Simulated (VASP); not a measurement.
# Cr in VASP: further runs, part 2 of 2

VASP 6.6.1. The steps go on from the part before.

### Step 3. Single point, PBEsol

This run uses another cell than the first one, of 11.06 Å³/atom, 0.993 times its volume.

The input, INCAR:

```
SYSTEM = Cr
ALGO = Fast
EDIFF = 1E-6
ENCUT = 520
GGA = PS
ISIF = 2
ISMEAR = 1
LASPH = .True.
LCHARG = .True.
LELF = .True.
LREAL = .False.
LVHAR = .True.
LWAVE = .False.
NBANDS = 19
NELM = 100
PREC = Accurate
SIGMA = 0.1
```

The input, KPOINTS:

```
k-points
0
Gamma
  18 18 18
  0 0 0
```

The input, POSCAR:

```
Cr
1.0
    2.8002225657      0.0000000000      0.0000000000
    0.0000000000      2.8002225657      0.0000000000
    0.0000000000      0.0000000000      2.8220299011
Cr
2
Direct
    0.0000000000      0.0000000000      0.0000000000
    0.5000000000      0.5000000000      0.5000000000
```

Potentials or basis: VASP PAW PBE potentials, release 64 (Cr_pv).

Started as:

```console
cat potpaw_PBE.64/Cr_pv/POTCAR > POTCAR
mpirun -np 1 vasp_std > vasp.out
```

OUTCAR:

```text
SYSTEM = Cr
   EDIFF = 1E-6
   ENCUT = 520
   GGA = PS
   ISIF = 2
   ISMEAR = 1
   LASPH = .True.
   LREAL = .False.
   NELM = 100
   PREC = Accurate

 ion  position               nearest neighbor table
   1  0.000  0.000  0.000-   2 2.43   2 2.43   2 2.43   2 2.43   2 2.43   2 2.43   2 2.43   2 2.43

   2  0.500  0.500  0.500-   1 2.43   1 2.43   1 2.43   1 2.43   1 2.43   1 2.43   1 2.43   1 2.43

  LATTYP: Found a simple tetragonal cell.
 ALAT       =     2.8002225657
 C/A-ratio  =     1.0077877150

  Lattice vectors:

 A1 = (   2.8002225657,   0.0000000000,   0.0000000000)
 A2 = (   0.0000000000,   2.8002225657,   0.0000000000)
 A3 = (   0.0000000000,   0.0000000000,   2.8220299011)

Analysis of symmetry for initial positions (statically):
=====================================================================
 Subroutine PRICEL returns following result:

  LATTYP: Found a body centered tetragonal cell.
 ALAT       =     2.8002225657
 C/A-ratio  =     1.0077877150

  Lattice vectors:

 A1 = (  -1.4001112828,  -1.4001112828,  -1.4110149506)
 A2 = (   1.4001112828,   1.4001112828,  -1.4110149505)
 A3 = (   1.4001112828,  -1.4001112829,   1.4110149506)

   2 primitive cells build up your supercell.

 Routine SETGRP: Setting up the symmetry group for a
 simple tetragonal supercell.

 Subroutine GETGRP returns: Found 16 space group operations
 (whereof 16 operations were pure point group operations)
 out of a pool of 16 trial point group operations.

The static configuration has the point symmetry D_4h.

Analysis of symmetry for dynamics (positions and initial velocities):
=====================================================================
 Subroutine PRICEL returns following result:

  LATTYP: Found a body centered tetragonal cell.
 ALAT       =     2.8002225657
 C/A-ratio  =     1.0077877150

  Lattice vectors:

 A1 = (  -1.4001112828,  -1.4001112828,  -1.4110149506)
 A2 = (   1.4001112828,   1.4001112828,  -1.4110149505)
 A3 = (   1.4001112828,  -1.4001112829,   1.4110149506)

   2 primitive cells build up your supercell.

 Routine SETGRP: Setting up the symmetry group for a
 simple tetragonal supercell.

 Subroutine GETGRP returns: Found 16 space group operations
 (whereof 16 operations were pure point group operations)
 out of a pool of 16 trial point group operations.

The dynamic configuration has the point symmetry D_4h.

 Subroutine INISYM returns: Found 16 space group operations
 (whereof 16 operations are pure point group operations),
 and found     2 'primitive' translations

----------------------------------------------------------------------------------------

                                     Primitive cell

  volume of cell :      11.0641

  direct lattice vectors                    reciprocal lattice vectors
    -1.400111283 -1.400111283 -1.411014951     0.000000000 -0.357114471 -0.354354856
     1.400111283  1.400111283 -1.411014951     0.357114471  0.000000000 -0.354354856
     1.400111283 -1.400111283  1.411014951     0.357114471 -0.357114471  0.000000000

  length of vectors
[... 26 lines left out ...]

  Shift w.r.t. Gamma in fractional coordinates (k-lattice)
     0.000000000  0.000000000  0.000000000

 Subroutine IBZKPT returns following result:
 ===========================================

 Found    550 irreducible k-points:

 Following reciprocal coordinates:
            Coordinates               Weight
  0.000000  0.000000  0.000000      1.000000
  0.055556  0.000000  0.000000      4.000000
  0.111111  0.000000  0.000000      4.000000
  0.166667  0.000000  0.000000      4.000000
  0.222222  0.000000  0.000000      4.000000
  0.277778  0.000000  0.000000      4.000000
[... 16 lines left out ...]
  0.277778  0.111111  0.000000      8.000000
  0.333333  0.111111  0.000000      8.000000
 [... further k-points ...]
   k-points           NKPTS =    550   k-points in BZ     NKDIM =    550   number of bands    NBANDS=     19
   number of dos      NEDOS =    301   number of ions     NIONS =      2
   total plane-waves  NPLWV =  13824
   dimension x,y,z NGX =    24 NGY =   24 NGZ =   24
   dimension x,y,z NGXF=    48 NGYF=   48 NGZF=   48
   ions per type =               2
   NGX,Y,Z   is equivalent  to a cutoff of  14.25, 14.25, 14.14 a.u.
   NGXF,Y,Z  is equivalent  to a cutoff of  28.50, 28.50, 28.28 a.u.
 SYSTEM =  Cr
   PREC   = accura    normal or accurate (medium, high low for compatibility)
   ISTART =      0    job   : 0-new  1-cont  2-samecut
   ICHARG =      2    charge: 1-file 2-atom 10-const
   ISPIN  =      1    spin polarized calculation?
   LNONCOLLINEAR =      F non collinear calculations
   LSORBIT =      F    spin-orbit coupling
   LASPH  =      T    aspherical Exc in radial PAW
   ENCUT  =  520.0 eV  38.22 Ry    6.18 a.u.   5.21  5.21  5.25*2*pi/ulx,y,z
   NELM   =    100;   NELMIN=  2; NELMDL= -5     # of ELM steps
   EDIFF  = 0.1E-05   stopping-criterion for ELM
   LREAL  =      F    real-space projection
   EDIFFG = 0.1E-04   stopping-criterion for IOM
   NSW    =      0    number of steps for IOM
   IBRION =     -1    ionic relax: 0-MD 1-quasi-New 2-CG
   NFREE  =      0    steps in history (QN), initial steepest desc. (CG)
   ISIF   =      2    stress and relaxation
   ISYM   =      2    0-nonsym 1-usesym 2-fastsym
   POTIM  = 0.5000    time-step for ionic-motion
   TEBEG  =    0.0;   TEEND  =   0.0 temperature during run
   PSTRESS=    0.0 pullay stress
   NELECT =      24.0000    total number of electrons
   NUPDOWN=      -1.0000    fix difference up-down
   EMIN   =  10.00;   EMAX   =-10.00  energy-range for DOS
   EFERMI =   0.00;   METHOD = LEGACY
   ISMEAR =     1;   SIGMA  =   0.10  broadening in eV -4-tet -1-fermi 0-gaus
   EFERMI_NEDOS =   21; number of points for ismear=-14 and -15
   IALGO  =     68    algorithm
   IMIX   =      4    mixing-type and parameters
     AMIX     =   0.40;   BMIX     =  1.00
     AMIX_MAG =   1.60;   BMIX_MAG =  1.00
  volume/ion in A,a.u.               =      11.06        74.66
  Fermi-wavevector in a.u.,A,eV,Ry     =   1.682014  3.178546 38.493222  2.829172
  Thomas-Fermi vector in A             =   2.765469
   LORBIT       =      0    0 simple, 1 ext, 2 COOP (PROOUT), +10 PAW based schemes
   GGA     = PS    functional components
   LHFCALC =     F    Hartree Fock is set to
   AEXX    =    0.0000 exact exchange contribution
   IVDW    =     0    specifies the selected vdW correction
   LEPSILON=     F    determine dielectric tensor
   LRPA    =     F    only Hartree local field effects (RPA)
 non-spin polarized calculation
 RMM-DIIS sequential band-by-band and
 Methfessel and Paxton  Order N= 1 SIGMA  =   0.10
  energy-cutoff  :      520.00
  volume of cell :       22.13
 maximum number of plane-waves:       624
 NGX is ok and might be reduce to    24
   NGX = 11   NGY = 11   NGZ = 11

 number of electron      24.0000018 magnetization

 Free energy of the ion-electron system (eV)
  ---------------------------------------------------
  ext. energy  EPLUGINS =         0.00000000
  ---------------------------------------------------
  free energy    TOTEN  =       -20.48281762 eV

  energy without entropy =      -20.48289421  energy(sigma->0) =      -20.48284315

 E-fermi :  11.4708     XC(G=0): -14.0884

 val. band max:       11.4697861969   @ k =   0.0556   0.0000   0.3889
 cond. band min:      11.4744254926   @ k =   0.4444   0.0556   0.3889
 fundamental gap:      0.0046392957
 Fermi energy:        11.4707624377

 k-point     1 :       0.0000    0.0000    0.0000
  band No.  band energies     occupation
      1     -31.8062      2.00000
      2     -31.7861      2.00000
      3     -31.7861      2.00000
      4     -31.0717      2.00000
      5     -31.0676      2.00000
      6     -31.0676      2.00000
[... 505 lines left out ...]
      6     -31.1690      2.00000
[... 11 lines left out ...]
     18      16.8097      0.00000
     19      18.5643      0.00000

 [... further k-points ...]

------------------------ aborting loop because EDIFF is reached ----------------------------------------

  FORCE on cell =-STRESS in cart. coord.  units (eV):
  Direction    XX          YY          ZZ          XY          YZ          ZX
  --------------------------------------------------------------------------------------
  -------------------------------------------------------------------------------------
  Total        0.3512586      0.3512586     -0.0786597      0.0000000     -0.0000000      0.0000000
  in kB       25.4326027     25.4326027     -5.6952952      0.0000000     -0.0000000      0.0000000
  external PRESSURE =      15.0566367 kB  Pullay stress =       0.0000000 kB

 VOLUME and BASIS-vectors are now :
 -----------------------------------------------------------------------------
  energy-cutoff  :      520.00
  volume of cell :       22.13
      direct lattice vectors                 reciprocal lattice vectors
     2.800222566  0.000000000  0.000000000     0.357114471  0.000000000  0.000000000
     0.000000000  2.800222566  0.000000000     0.000000000  0.357114471  0.000000000
     0.000000000  0.000000000  2.822029901     0.000000000  0.000000000  0.354354856

 POSITION                                       TOTAL-FORCE (eV/Angst)
 -----------------------------------------------------------------------------------
      0.00000      0.00000      0.00000        -0.000000     -0.000000     -0.000000
      1.40011      1.40011      1.41101         0.000000      0.000000      0.000000
 -----------------------------------------------------------------------------------
    total drift:                                0.000000      0.000000     -0.000000

  FREE ENERGIE OF THE ION-ELECTRON SYSTEM (eV)
  ---------------------------------------------------
  free  energy   TOTEN  =       -20.4828176246 eV

  energy  without entropy=      -20.4828942146  energy(sigma->0) =      -20.48284315
```

OSZICAR:

```text
N       E                     dE             d eps       ncg     rms          rms(c)
DAV:   1     0.237415574543E+03    0.23742E+03   -0.13790E+04 20908   0.157E+03
DAV:   2    -0.159233023660E+02   -0.25334E+03   -0.24755E+03 21172   0.440E+02
DAV:   3    -0.240073582145E+02   -0.80841E+01   -0.79831E+01 22149   0.938E+01
DAV:   4    -0.241292189146E+02   -0.12186E+00   -0.12157E+00 27962   0.105E+01
DAV:   5    -0.241313469002E+02   -0.21280E-02   -0.21247E-02 22923   0.129E+00    0.206E+01
RMM:   6    -0.204962754068E+02    0.36351E+01   -0.14718E+01 21419   0.390E+01    0.289E+00
RMM:   7    -0.205035952821E+02   -0.73199E-02   -0.70963E-01 22036   0.619E+00    0.147E+00
RMM:   8    -0.204835779005E+02    0.20017E-01   -0.30747E-02 22927   0.180E+00    0.429E-01
RMM:   9    -0.204826074508E+02    0.97045E-03   -0.69953E-03 24961   0.841E-01    0.743E-02
RMM:  10    -0.204827625981E+02   -0.15515E-03   -0.19191E-03 27746   0.419E-01    0.622E-02
RMM:  11    -0.204829013025E+02   -0.13870E-03   -0.76950E-04 24260   0.317E-01    0.106E-01
RMM:  12    -0.204829047752E+02   -0.34727E-05   -0.30537E-04 31635   0.133E-01    0.111E-01
RMM:  13    -0.204828311782E+02    0.73597E-04   -0.10911E-04 23729   0.105E-01    0.321E-02
RMM:  14    -0.204828211712E+02    0.10007E-04   -0.35738E-05 26154   0.486E-02    0.163E-02
RMM:  15    -0.204828189637E+02    0.22075E-05   -0.16942E-05 25578   0.259E-02    0.982E-03
RMM:  16    -0.204828174505E+02    0.15132E-05   -0.54668E-06 19969   0.222E-02    0.205E-03
RMM:  17    -0.204828176246E+02   -0.17413E-06   -0.33741E-06 18898   0.960E-03
   1 F= -.20482818E+02 E0= -.20482843E+02  d E =0.765900E-04
```

Wall time 1.9 min (1 thread of Intel Xeon Platinum 8488C (Sapphire Rapids), shared host); peak memory 0.29 GiB.

What came out:

```yaml
Free_energy: -20.4828 eV
Pressure: 1.5 GPa
Band_gap_on_the_k_mesh: zero (band 12 reaches 12.70 eV, above the bottom of band 13 at 11.03 eV)
```

Caveat: the PAW data sets were made with another functional, which shifts forces and pressure a little; the run has no spin polarisation. Spin polarisation is off, so any magnetic state and its effect on volume and gap are missing.

### Step 4. Single point, PBEsol

This run uses another cell than the first one, of 11.06 Å³/atom, 0.993 times its volume.

The input, INCAR:

```
SYSTEM = Cr
  PREC = Accurate
  ENCUT = 520
  EDIFF = 1E-7
  ISMEAR = 1
  SIGMA = 0.1
  LREAL = .FALSE.
  LASPH = .TRUE.
  NELM = 80
  ALGO = Fast
  ISIF = 2
  LWAVE = .FALSE.
  LCHARG = .FALSE.
  GGA = PS
  NBANDS = 19
```

The input, KPOINTS:

```
Automatic mesh
0
G
  18 18 18
  0 0 0
```

POSCAR: that of step 3 with these lines changed.

```diff
@@ -4,3 +4,3 @@
     0.0000000000      2.8002225657      0.0000000000
-    0.0000000000      0.0000000000      2.8220299011
+    0.0000000000      0.0000000000      2.8213297709
 Cr
```

Started as:

```console
cat potpaw_PBE.64/Cr_pv/POTCAR > POTCAR
mpirun -np 1 vasp_std > vasp.out
```

Run time: 2.2 min. Hardware: 1 thread of Intel Xeon Platinum 8488C (Sapphire Rapids), shared host; peak memory 0.29 GiB.

Results (log left out):

* Free energy: -20.4828 eV
* Pressure: 1.6 GPa
* Band gap on the k mesh: zero (band 12 reaches 12.70 eV, above the bottom of band 13 at 11.03 eV)

Stress tensor (GPa, compression positive):
```
 2.59  0.00  0.00
 0.00  2.59  0.00
 0.00  0.00 -0.42
```

Levels at points of the mesh, in eV from the Fermi level:
| k point | band 10 | band 11 | band 12 | band 13 | band 14 | band 15 |
| --- | --- | --- | --- | --- | --- | --- |
| (0.00, 0.00, 0.00) | -1.01 | -1.01 | -0.94 | 1.12 | 1.19 | 2.59 |
| (0.50, 0.00, 0.00) | -1.99 | -0.49 | -0.49 | -0.44 | -0.44 | 0.70 |
| (0.50, 0.50, 0.00) | -2.69 | 1.23 | 1.23 | 1.25 | 1.25 | 1.55 |
| (0.00, 0.00, 0.50) | -2.01 | -0.42 | -0.42 | -0.42 | -0.42 | 0.72 |
| (0.50, 0.00, 0.50) | -2.61 | 1.15 | 1.15 | 1.18 | 1.18 | 1.52 |
| (0.50, 0.50, 0.50) | -2.45 | -2.45 | -2.45 | 1.57 | 1.57 | 1.61 |

Caveat: the PAW data sets were made with another functional, which shifts forces and pressure a little; the run has no spin polarisation. Spin polarisation is off, so any magnetic state and its effect on volume and gap are missing.

### Step 5. Single point, PBEsol

This run uses another cell than the first one, of 11.23 Å³/atom, 1.007 times its volume.

The input, INCAR:

```
PREC = Accurate ; ENCUT = 520
EDIFF = 1E-7 ; ISMEAR = 1
SIGMA = 0.1 ; LREAL = F
LASPH = T ; NELM = 80
ALGO = Fast ; ISIF = 2
LWAVE = F ; LCHARG = F
GGA = PS ; NBANDS = 19
```

The input, KPOINTS:

```
regular mesh
0
Gamma
  18 18 18
```

The input, POSCAR:

```
Cr
1.0
    2.8283655060      0.0000000000      0.0000000000
    0.0000000000      2.8283655060      0.0000000000
    0.0000000000      0.0000000000      2.8064580695
Cr
2
Direct
    0.0000000000      0.0000000000      0.0000000000
    0.5000000000      0.5000000000      0.5000000000
```

Started as:

```console
cat potpaw_PBE.64/Cr_pv/POTCAR > POTCAR
mpirun -np 1 vasp_std > vasp.out
```

Wall time 2.1 min (1 thread of Intel Xeon Platinum 8488C (Sapphire Rapids), shared host); peak memory 0.29 GiB.

The run converged. Its results:

```
Free energy            : -20.4818 eV
Pressure               : -2.6 GPa
Band gap on the k mesh : zero (band 12 reaches 12.43 eV, above the bottom of band 13 at 10.79 eV)
```

Stress tensor (GPa, compression positive):
```
-3.57  0.00  0.00
 0.00 -3.57  0.00
 0.00  0.00 -0.58
```

Levels at points of the mesh, in eV from the Fermi level:
```csv
k point,band 10,band 11,band 12,band 13,band 14,band 15
"(0.00, 0.00, 0.00)",-1.01,-0.94,-0.94,1.10,1.17,2.55
"(0.50, 0.00, 0.00)",-1.96,-0.45,-0.45,-0.40,-0.40,0.70
"(0.50, 0.50, 0.00)",-2.53,1.11,1.11,1.11,1.11,1.47
"(0.00, 0.00, 0.50)",-1.93,-0.46,-0.46,-0.46,-0.46,0.68
"(0.50, 0.00, 0.50)",-2.61,1.18,1.18,1.19,1.19,1.51
"(0.50, 0.50, 0.50)",-2.43,-2.40,-2.40,1.54,1.54,1.58
```

Caveat: the PAW data sets were made with another functional, which shifts forces and pressure a little; the run has no spin polarisation.

### Step 6. The runs side by side

```tsv
cell	gap on the mesh (eV)	pressure (GPa)
a = 2.814 Å, 2 atoms	none	-0.6
a = 2.800, b = 2.800, c = 2.822 Å, 2 atoms	none	1.5
a = 2.800, b = 2.800, c = 2.821 Å, 2 atoms	none	1.6
a = 2.828, b = 2.828, c = 2.806 Å, 2 atoms	none	-2.6
```

Alike in all rows: task single point; level PBEsol; potentials or basis VASP PAW PBE potentials, release 64 (Cr_pv); no spin polarisation; k mesh 18 × 18 × 18; cutoff (eV) 520; smearing methfessel-paxton 0.1 eV.

Caveats: the PAW data sets were made with another functional, which shifts forces and pressure a little; the run has no spin polarisation.

Absolute energies hang on the potentials; compare differences alone.
